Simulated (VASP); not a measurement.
# Ta5N6 (P6_3/mcm) in VASP: notebook

The runs below take Ta5N6 through single point, with PBEsol.

Everything below comes from runs of VASP 6.6.1. Logs are shortened: lines on timing, memory, paths and dates and some standing lists are left out, and cuts for length are marked.

## Step 1: The cell of the first run

It takes space group P6_3/mcm (No. 193, hexagonal). Conventional cell: a = 5.165 Å, b = 5.165 Å, c = 10.351 Å, α = 90.00°, β = 90.00°, γ = 120.00°. Ta (site symmetry 32) has 6 N at 2.13 Å within 2.8 Å. Within 3.2 Å of Ta (site symmetry m2m) lie 6 N at 2.16 to 2.19 Å and 10 Ta at 2.90 to 3.12 Å. Within 2.8 Å of N (site symmetry m) lie 5 Ta at 2.13 to 2.19 Å and 1 N at 2.65 Å.

## Step 2: Single point, PBEsol

The input, INCAR:

```
SYSTEM = Ta5N6
  PREC = Accurate
  ENCUT = 520
  EDIFF = 1E-7
  ISMEAR = 0
  SIGMA = 0.1
  LREAL = Auto
  LASPH = .TRUE.
  NELM = 100
  ALGO = Normal
  ISIF = 2
  LWAVE = .FALSE.
  LCHARG = .TRUE.
  GGA = PS
  LELF = .TRUE.
  LVHAR = .TRUE.
  NBANDS = 102
```

The input, KPOINTS:

```
Automatic mesh
0
G
  6 6 2
  0 0 0
```

The input, POSCAR:

```
Ta5N6
1.0
    5.1647760737      0.0000000000      0.0000000000
   -2.5823880369      4.4728272847      0.0000000000
    0.0000000000      0.0000000000     10.3505409729
Ta N
10 12
Direct
    0.3333333333      0.6666666667      0.0000000000
    0.6666666667      0.3333333333      0.5000000000
    0.6666666667      0.3333333333      0.0000000000
    0.3333333333      0.6666666667      0.5000000000
    0.3245045817      0.0000000000      0.2500000000
    0.3245045817      0.3245045817      0.7500000000
    0.0000000000      0.3245045817      0.2500000000
    0.6754954183      0.0000000000      0.7500000000
    0.6754954183      0.6754954183      0.2500000000
    0.0000000000      0.6754954183      0.7500000000
    0.3381839794      0.0000000000      0.6221473634
    0.3381839794      0.3381839794      0.1221473634
    0.0000000000      0.3381839794      0.6221473634
    0.6618160206      0.0000000000      0.1221473634
    0.6618160206      0.6618160206      0.6221473634
    0.0000000000      0.6618160206      0.1221473634
    0.0000000000      0.6618160206      0.3778526366
    0.6618160206      0.6618160206      0.8778526366
    0.6618160206      0.0000000000      0.3778526366
    0.0000000000      0.3381839794      0.8778526366
    0.3381839794      0.3381839794      0.3778526366
    0.3381839794      0.0000000000      0.8778526366
```

Potentials or basis: VASP PAW PBE potentials, release 64 (Ta_pv, N).

Launch:

```
$ cat potpaw_PBE.64/Ta_pv/POTCAR potpaw_PBE.64/N/POTCAR > POTCAR
$ mpirun -np 1 vasp_std > vasp.out
```

OUTCAR:

```text
SYSTEM = Ta5N6
   PREC = Accurate
   ENCUT = 520
   EDIFF = 1E-7
   ISMEAR = 0
   LREAL = Auto
   LASPH = .TRUE.
   NELM = 100
   ISIF = 2
   GGA = PS

 ion  position               nearest neighbor table
   1  0.333  0.667  0.000-  16 2.13  22 2.13  20 2.13  14 2.13  18 2.13  12 2.13   3 2.98   3 2.98
                             3 2.98  10 3.12   5 3.12   8 3.12   7 3.12   9 3.12   6 3.12
   2  0.667  0.333  0.500-  13 2.13  19 2.13  17 2.13  11 2.13  21 2.13  15 2.13   4 2.98   4 2.98
                             4 2.98   7 3.12   8 3.12   5 3.12  10 3.12   6 3.12   9 3.12
   3  0.667  0.333  0.000-  20 2.13  14 2.13  16 2.13  22 2.13  12 2.13  18 2.13   1 2.98   1 2.98
                             1 2.98   7 3.12   8 3.12   5 3.12  10 3.12   6 3.12   9 3.12
   4  0.333  0.667  0.500-  17 2.13  11 2.13  13 2.13  19 2.13  15 2.13  21 2.13   2 2.98   2 2.98
                             2 2.98  10 3.12   5 3.12   8 3.12   7 3.12   9 3.12   6 3.12
   5  0.325  0.000  0.250-  16 2.16  17 2.16  12 2.16  21 2.16  19 2.19  14 2.19   9 2.90   7 2.90
                             7 3.02   9 3.02   7 3.02   9 3.02   1 3.12   4 3.12   3 3.12   2 3.12
   6  0.325  0.325  0.750-  13 2.16  20 2.16  11 2.16  22 2.16  15 2.19  18 2.19   8 2.90  10 2.90
                            10 3.02   8 3.02   8 3.02  10 3.02   2 3.12   3 3.12   1 3.12   4 3.12
   7  0.000  0.325  0.250-  14 2.16  19 2.16  12 2.16  21 2.16  16 2.19  17 2.19   9 2.90   5 2.90
                             9 3.02   5 3.02   5 3.02   9 3.02   2 3.12   3 3.12   1 3.12   4 3.12
   8  0.675  0.000  0.750-  13 2.16  20 2.16  18 2.16  15 2.16  11 2.19  22 2.19   6 2.90  10 2.90
                            10 3.02   6 3.02  10 3.02   6 3.02   2 3.12   3 3.12   1 3.12   4 3.12
   9  0.675  0.675  0.250-  16 2.16  17 2.16  14 2.16  19 2.16  12 2.19  21 2.19   5 2.90   7 2.90
                             7 3.02   5 3.02   5 3.02   7 3.02   1 3.12   4 3.12   3 3.12   2 3.12
  10  0.000  0.675  0.750-  11 2.16  22 2.16  18 2.16  15 2.16  20 2.19  13 2.19   6 2.90   8 2.90
                             6 3.02   8 3.02   8 3.02   6 3.02   1 3.12   4 3.12   3 3.12   2 3.12
  11  0.338  0.000  0.622-   4 2.13   2 2.13  10 2.16   6 2.16   8 2.19
  12  0.338  0.338  0.122-   3 2.13   1 2.13   7 2.16   5 2.16   9 2.19
  13  0.000  0.338  0.622-   2 2.13   4 2.13   8 2.16   6 2.16  10 2.19
  14  0.662  0.000  0.122-   3 2.13   1 2.13   7 2.16   9 2.16   5 2.19
  15  0.662  0.662  0.622-   4 2.13   2 2.13  10 2.16   8 2.16   6 2.19
  16  0.000  0.662  0.122-   1 2.13   3 2.13   5 2.16   9 2.16   7 2.19
  17  0.000  0.662  0.378-   4 2.13   2 2.13   5 2.16   9 2.16   7 2.19
  18  0.662  0.662  0.878-   1 2.13   3 2.13  10 2.16   8 2.16   6 2.19
  19  0.662  0.000  0.378-   2 2.13   4 2.13   7 2.16   9 2.16   5 2.19
  20  0.000  0.338  0.878-   3 2.13   1 2.13   8 2.16   6 2.16  10 2.19
  21  0.338  0.338  0.378-   2 2.13   4 2.13   7 2.16   5 2.16   9 2.19
  22  0.338  0.000  0.878-   1 2.13   3 2.13  10 2.16   6 2.16   8 2.19

  LATTYP: Found a hexagonal cell.
 ALAT       =     5.1647760737
 C/A-ratio  =     2.0040638404

  Lattice vectors:

 A1 = (   5.1647760737,   0.0000000000,   0.0000000000)
 A2 = (  -2.5823880369,   4.4728272847,   0.0000000000)
 A3 = (   0.0000000000,   0.0000000000,  10.3505409729)

Analysis of symmetry for initial positions (statically):
=====================================================================
 Subroutine PRICEL returns:
 Original cell was already a primitive cell.

 Routine SETGRP: Setting up the symmetry group for a
 hexagonal supercell.

 Subroutine GETGRP returns: Found 24 space group operations
 (whereof 12 operations were pure point group operations)
 out of a pool of 24 trial point group operations.

The static configuration has the point symmetry D_3d.
 The point group associated with its full space group is D_6h.

Analysis of symmetry for dynamics (positions and initial velocities):
=====================================================================
 Subroutine PRICEL returns:
 Original cell was already a primitive cell.

 Routine SETGRP: Setting up the symmetry group for a
 hexagonal supercell.

 Subroutine GETGRP returns: Found 24 space group operations
 (whereof 12 operations were pure point group operations)
 out of a pool of 24 trial point group operations.

The dynamic configuration has the point symmetry D_3d.
 The point group associated with its full space group is D_6h.

 Subroutine INISYM returns: Found 24 space group operations
 (whereof 12 operations are pure point group operations),
 and found     1 'primitive' translations

----------------------------------------------------------------------------------------

                                     Primitive cell

  volume of cell :     239.1094

  direct lattice vectors                    reciprocal lattice vectors
     5.164776074  0.000000000  0.000000000     0.193619236  0.111786118  0.000000000
    -2.582388037  4.472827285  0.000000000     0.000000000  0.223572237  0.000000000
[... 77 lines left out ...]

 Found     14 irreducible k-points:

 Following reciprocal coordinates:
            Coordinates               Weight
  0.000000  0.000000  0.000000      1.000000
  0.166667  0.000000  0.000000      6.000000
  0.333333  0.000000  0.000000      6.000000
  0.500000  0.000000  0.000000      3.000000
  0.166667  0.166667  0.000000      6.000000
  0.333333  0.166667  0.000000     12.000000
  0.333333  0.333333  0.000000      2.000000
  0.000000  0.000000  0.500000      1.000000
  0.166667  0.000000  0.500000      6.000000
  0.333333  0.000000  0.500000      6.000000
  0.500000  0.000000  0.500000      3.000000
  0.166667  0.166667  0.500000      6.000000
  0.333333  0.166667  0.500000     12.000000
  0.333333  0.333333  0.500000      2.000000
   k-points           NKPTS =     14   k-points in BZ     NKDIM =     14   number of bands    NBANDS=    102
   number of dos      NEDOS =    301   number of ions     NIONS =     22
   total plane-waves  NPLWV = 128000
   dimension x,y,z NGX =    40 NGY =   40 NGZ =   80
   dimension x,y,z NGXF=    80 NGYF=   80 NGZF=  160
   ions per type =              10  12
   NGX,Y,Z   is equivalent  to a cutoff of  12.88, 12.88, 12.85 a.u.
   NGXF,Y,Z  is equivalent  to a cutoff of  25.75, 25.75, 25.70 a.u.
 SYSTEM =  Ta5N6
   PREC   = accura    normal or accurate (medium, high low for compatibility)
   ISTART =      0    job   : 0-new  1-cont  2-samecut
   ICHARG =      2    charge: 1-file 2-atom 10-const
   ISPIN  =      1    spin polarized calculation?
   LNONCOLLINEAR =      F non collinear calculations
   LSORBIT =      F    spin-orbit coupling
   LASPH  =      T    aspherical Exc in radial PAW
   ENCUT  =  520.0 eV  38.22 Ry    6.18 a.u.   9.60  9.60 19.25*2*pi/ulx,y,z
   NELM   =    100;   NELMIN=  2; NELMDL= -5     # of ELM steps
   EDIFF  = 0.1E-06   stopping-criterion for ELM
   LREAL  =      T    real-space projection
   EDIFFG = 0.1E-05   stopping-criterion for IOM
   NSW    =      0    number of steps for IOM
   IBRION =     -1    ionic relax: 0-MD 1-quasi-New 2-CG
   NFREE  =      0    steps in history (QN), initial steepest desc. (CG)
   ISIF   =      2    stress and relaxation
   ISYM   =      2    0-nonsym 1-usesym 2-fastsym
   POTIM  = 0.5000    time-step for ionic-motion
   TEBEG  =    0.0;   TEEND  =   0.0 temperature during run
   PSTRESS=    0.0 pullay stress
   NELECT =     170.0000    total number of electrons
   NUPDOWN=      -1.0000    fix difference up-down
   EMIN   =  10.00;   EMAX   =-10.00  energy-range for DOS
   EFERMI =   0.00;   METHOD = LEGACY
   ISMEAR =     0;   SIGMA  =   0.10  broadening in eV -4-tet -1-fermi 0-gaus
   EFERMI_NEDOS =   21; number of points for ismear=-14 and -15
   IALGO  =     38    algorithm
   IMIX   =      4    mixing-type and parameters
     AMIX     =   0.40;   BMIX     =  1.00
     AMIX_MAG =   1.60;   BMIX_MAG =  1.00
  volume/ion in A,a.u.               =      10.87        73.34
  Fermi-wavevector in a.u.,A,eV,Ry     =   1.461141  2.761157 29.047543  2.134934
  Thomas-Fermi vector in A             =   2.577508
   LORBIT       =      0    0 simple, 1 ext, 2 COOP (PROOUT), +10 PAW based schemes
   GGA     = PS    functional components
   LHFCALC =     F    Hartree Fock is set to
   AEXX    =    0.0000 exact exchange contribution
   IVDW    =     0    specifies the selected vdW correction
   LEPSILON=     F    determine dielectric tensor
   LRPA    =     F    only Hartree local field effects (RPA)
 non-spin polarized calculation
 Gauss-broadening in eV      SIGMA  =   0.10
  energy-cutoff  :      520.00
  volume of cell :      239.11
 maximum number of plane-waves:      6495
 NGX is ok and might be reduce to    40

 number of electron     170.0000010 magnetization

 Free energy of the ion-electron system (eV)
  ---------------------------------------------------
  ext. energy  EPLUGINS =         0.00000000
  ---------------------------------------------------
  free energy    TOTEN  =      -257.21981688 eV

  energy without entropy =     -257.18103607  energy(sigma->0) =     -257.20042648

 E-fermi :   8.0278     XC(G=0): -13.0606

 val. band max:        7.9563554592   @ k =   0.3333   0.0000   0.5000
 cond. band min:       8.0419723837   @ k =   0.3333   0.0000   0.0000
 fundamental gap:      0.0856169245
 Fermi energy:         8.0277961738

 k-point     1 :       0.0000    0.0000    0.0000
  band No.  band energies     occupation
      1     -28.4608      2.00000
      2     -28.3798      2.00000
      3     -28.3798      2.00000
      4     -28.3747      2.00000
      5     -28.3747      2.00000
      6     -28.3300      2.00000
[... 1389 lines left out ...]
     96      10.3961      0.00000
     97      10.7371      0.00000
 [bands above 97 left out]

------------------------ aborting loop because EDIFF is reached ----------------------------------------

  FORCE on cell =-STRESS in cart. coord.  units (eV):
  Direction    XX          YY          ZZ          XY          YZ          ZX
  --------------------------------------------------------------------------------------
  -------------------------------------------------------------------------------------
  Total        1.3817076      1.3817076      1.2132766     -0.0000000     -0.0000000      0.0000000
  in kB        9.2582743      9.2582743      8.1296850     -0.0000000     -0.0000000      0.0000000
  external PRESSURE =       8.8820779 kB  Pullay stress =       0.0000000 kB

 VOLUME and BASIS-vectors are now :
 -----------------------------------------------------------------------------
  energy-cutoff  :      520.00
  volume of cell :      239.11
      direct lattice vectors                 reciprocal lattice vectors
     5.164776074  0.000000000  0.000000000     0.193619236  0.111786118  0.000000000
    -2.582388037  4.472827285  0.000000000     0.000000000  0.223572237  0.000000000
     0.000000000  0.000000000 10.350540973     0.000000000  0.000000000  0.096613308

 POSITION                                       TOTAL-FORCE (eV/Angst)
 -----------------------------------------------------------------------------------
     -0.00000      2.98188      0.00000         0.000000     -0.000000      0.000000
      2.58239      1.49094      5.17527         0.000000     -0.000000      0.000000
      2.58239      1.49094      0.00000         0.000000     -0.000000      0.000000
     -0.00000      2.98188      5.17527         0.000000     -0.000000      0.000000
      1.67599      0.00000      2.58764         0.022215     -0.000000      0.000000
      0.83800      1.45145      7.76291         0.011107      0.019239      0.000000
[... 14 lines left out ...]
      0.87332      1.51264      3.91098        -0.002872     -0.004974      0.031104
      1.74664      0.00000      9.08625        -0.005743     -0.000000      0.031104
 -----------------------------------------------------------------------------------
    total drift:                               -0.000000     -0.000000     -0.000000

  FREE ENERGIE OF THE ION-ELECTRON SYSTEM (eV)
  ---------------------------------------------------
  free  energy   TOTEN  =      -257.2198168811 eV

  energy  without entropy=     -257.1810360722  energy(sigma->0) =     -257.20042648
```

Wall time 27 min (1 thread of Intel Xeon Platinum 8488C (Sapphire Rapids), shared host); peak memory 0.47 GiB.

What came out:

- Free energy: -257.2198 eV
- Pressure: 0.9 GPa
- Largest force: 0.032 eV/Å
- Band gap on the k mesh: zero (bands 85 and 86 overlap by 0.66 eV)

Forces on the atoms (eV/Å):
```
Ta   0.000  0.000  0.000
Ta   0.000  0.000  0.000
Ta   0.000  0.000  0.000
Ta   0.000  0.000  0.000
Ta   0.022  0.000  0.000
Ta   0.011  0.019  0.000
Ta  -0.011  0.019  0.000
Ta  -0.022  0.000  0.000
Ta  -0.011 -0.019  0.000
Ta   0.011 -0.019  0.000
N   -0.006  0.000 -0.031
N   -0.003 -0.005 -0.031
N    0.003 -0.005 -0.031
N    0.006  0.000 -0.031
N    0.003  0.005 -0.031
N   -0.003  0.005 -0.031
N   -0.003  0.005  0.031
N    0.003  0.005  0.031
N    0.006  0.000  0.031
N    0.003 -0.005  0.031
N   -0.003 -0.005  0.031
N   -0.006  0.000  0.031
```

Stress tensor (GPa, compression positive):
```
0.93 0.00 0.00
0.00 0.93 0.00
0.00 0.00 0.81
```

Levels at points of the mesh, in eV from the Fermi level:
| k point | band 82 | band 83 | band 84 | band 85 | band 86 | band 87 | band 88 | band 89 |
| --- | --- | --- | --- | --- | --- | --- | --- | --- |
| (0.00, 0.00, 0.00) | -0.70 | -0.70 | -0.67 | -0.46 | 0.25 | 0.83 | 0.83 | 0.96 |
| (0.50, 0.00, 0.00) | -1.69 | -1.68 | -1.27 | -0.63 | -0.32 | 0.38 | 0.74 | 1.25 |
| (0.00, 0.00, 0.50) | -0.68 | -0.30 | -0.30 | 0.10 | 0.10 | 0.10 | 0.10 | 1.28 |
| (0.50, 0.00, 0.50) | -2.01 | -1.77 | -1.77 | -0.22 | -0.22 | 0.69 | 0.69 | 0.83 |

Caveat: the PAW data sets were made with another functional, which shifts forces and pressure a little; spin-orbit coupling is left out, which moves the levels of the heavy elements.

## Step 3: Single point, PBEsol

This run uses another cell than the first one, of 10.92 Å³/atom.

The input, INCAR:

```
SYSTEM = Ta5N6
ALGO     = Fast           ! electronic algorithm
EDIFF    = 1E-6           ! SCF threshold, eV
ENCUT    = 520            ! plane-wave cutoff, eV
GGA      = PS             ! functional
ISIF     = 2              ! what is computed and relaxed
ISMEAR   = 0              ! smearing method
LASPH    = .True.         ! aspherical terms in the spheres
LCHARG   = .False.        ! write CHGCAR
LREAL    = Auto         
LWAVE    = .False.        ! write WAVECAR
NBANDS   = 102            ! bands
NELM     = 80             ! most SCF steps
PREC     = Accurate       ! precision mode
SIGMA    = 0.1            ! smearing width, eV
```

The input, KPOINTS:

```
k-points
0
Gamma
  12 12 4
  0 0 0
```

The input, POSCAR:

```
Ta5N6
1.0
    5.1760000000      0.0000000000      0.0000000000
   -2.5880000000      4.4825474900      0.0000000000
    0.0000000000      0.0000000000     10.3530000000
Ta N
10 12
Direct
    0.3333333333      0.6666666667      0.0000000000
    0.6666666667      0.3333333333      0.5000000000
    0.6666666667      0.3333333333      0.0000000000
    0.3333333333      0.6666666667      0.5000000000
    0.3200000000      0.0000000000      0.2500000000
    0.3200000000      0.3200000000      0.7500000000
    0.0000000000      0.3200000000      0.2500000000
    0.6800000000      0.0000000000      0.7500000000
    0.6800000000      0.6800000000      0.2500000000
    0.0000000000      0.6800000000      0.7500000000
    0.3400000000      0.0000000000      0.6250000000
    0.3400000000      0.3400000000      0.1250000000
    0.0000000000      0.3400000000      0.6250000000
    0.6600000000      0.0000000000      0.1250000000
    0.6600000000      0.6600000000      0.6250000000
    0.0000000000      0.6600000000      0.1250000000
    0.0000000000      0.6600000000      0.3750000000
    0.6600000000      0.6600000000      0.8750000000
    0.6600000000      0.0000000000      0.3750000000
    0.0000000000      0.3400000000      0.8750000000
    0.3400000000      0.3400000000      0.3750000000
    0.3400000000      0.0000000000      0.8750000000
```

Potentials or basis: VASP PAW PBE potentials, release 64 (Ta_pv, N).

Launch:

```
$ cat potpaw_PBE.64/Ta_pv/POTCAR potpaw_PBE.64/N/POTCAR > POTCAR
$ mpirun -np 1 vasp_std > vasp.out
```

It took 61 min on 1 thread of Oxide Virtual Turin-like, shared host; peak memory 0.89 GiB.

It converged, with:

| Quantity | Value |
| --- | --- |
| Free energy | -257.0232 eV |
| Pressure | 0.8 GPa |
| Largest force | 0.822 eV/Å |
| Band gap on the k mesh | zero (bands 85 and 86 overlap by 0.70 eV) |

Forces in eV/Å, atoms in the order of the input:
```
Ta   0.000  0.000  0.000
Ta   0.000  0.000  0.000
Ta   0.000  0.000  0.000
Ta   0.000  0.000  0.000
Ta   0.822  0.000  0.000
Ta   0.411  0.712  0.000
Ta  -0.411  0.712  0.000
Ta  -0.822  0.000  0.000
Ta  -0.411 -0.712  0.000
Ta   0.411 -0.712  0.000
N    0.132  0.000 -0.717
N    0.066  0.115 -0.717
N   -0.066  0.115 -0.717
N   -0.132  0.000 -0.717
N   -0.066 -0.115 -0.717
N    0.066 -0.115 -0.717
N    0.066 -0.115  0.717
N   -0.066 -0.115  0.717
N   -0.132  0.000  0.717
N   -0.066  0.115  0.717
N    0.066  0.115  0.717
N    0.132  0.000  0.717
```

Stress tensor (GPa, compression positive):
```
0.35 0.00 0.00
0.00 0.35 0.00
0.00 0.00 1.66
```

Levels at points of the mesh, in eV from the Fermi level:
```csv
k point,band 81,band 82,band 83,band 84,band 85,band 86,band 87,band 88,band 89,band 90
"(0.00, 0.00, 0.00)",-0.73,-0.73,-0.73,-0.71,-0.33,0.49,0.72,0.72,0.93,0.93
"(0.50, 0.00, 0.00)",-1.88,-1.68,-1.56,-1.20,-0.55,-0.38,0.34,0.63,1.28,1.34
"(0.00, 0.00, 0.50)",-0.54,-0.54,-0.23,-0.23,0.04,0.04,0.04,0.04,1.20,1.20
"(0.50, 0.00, 0.50)",-1.99,-1.99,-1.60,-1.60,-0.22,-0.22,0.65,0.65,0.82,0.82
```

Caveat: the PAW data sets were made with another functional, which shifts forces and pressure a little; spin-orbit coupling is left out, which moves the levels of the heavy elements.

The gap in the log of VASP goes by the Fermi energy; the results here count the filled bands.